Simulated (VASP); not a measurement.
Set up this calculation in VASP 6.6.1, as the native input.

| Property | Result |
| --- | --- |
| Task | single point |
| Functional | PBE |
| Potentials or basis | VASP PAW PBE potentials, release 64 (Co, Ti_sv) |
| Cutoff | 600 eV |
| k mesh | 14 × 14 × 14 |
| Occupations | gaussian, width 0.1 eV |
| Spin | no spin polarisation |
| Dipole correction | no |
| Further INCAR settings | ALGO = Normal; EDIFF = 1e-06; NBANDS = 18 |

The structure of TiCo lies in POSCAR:

```
TiCo
1.0
    2.9712324136      0.0000000000      0.0000000000
    0.0000000000      2.9712324136      0.0000000000
    0.0000000000      0.0000000000      2.9712324136
Co Ti
1 1
Direct
    0.0000000000      0.0000000000      0.0000000000
    0.5000000000      0.5000000000      0.5000000000
```

One way to write it, as run:

INCAR

```
SYSTEM = TiCo
PREC = Accurate
ENCUT = 600
EDIFF = 1E-6
ISMEAR = 0
SIGMA = 0.1
LREAL = .FALSE.
LASPH = .TRUE.
NELM = 120
ALGO = Normal
ISIF = 2
LWAVE = .FALSE.
LCHARG = .FALSE.
GGA = PE
NBANDS = 18
GGA_COMPAT = .FALSE.
```

KPOINTS

```
regular mesh
0
G
  14 14 14
  0 0 0
```

Potentials or basis: VASP PAW PBE potentials, release 64 (Co, Ti_sv).

Run with:

```console
$ cat potpaw_PBE.64/Co/POTCAR potpaw_PBE.64/Ti_sv/POTCAR > POTCAR
$ mpirun -np 1 vasp_std > vasp.out
```

It gave:

```json
{"Pressure": "-0.4 GPa", "Band gap on the k mesh": "zero (an odd number of electrons rules out a gap without spin polarisation)"}
```

Caveat: the run has no spin polarisation.

Wall time 44 s on 1 thread of Intel Xeon 8481C, with other jobs on the host, peak memory 0.19 GiB.
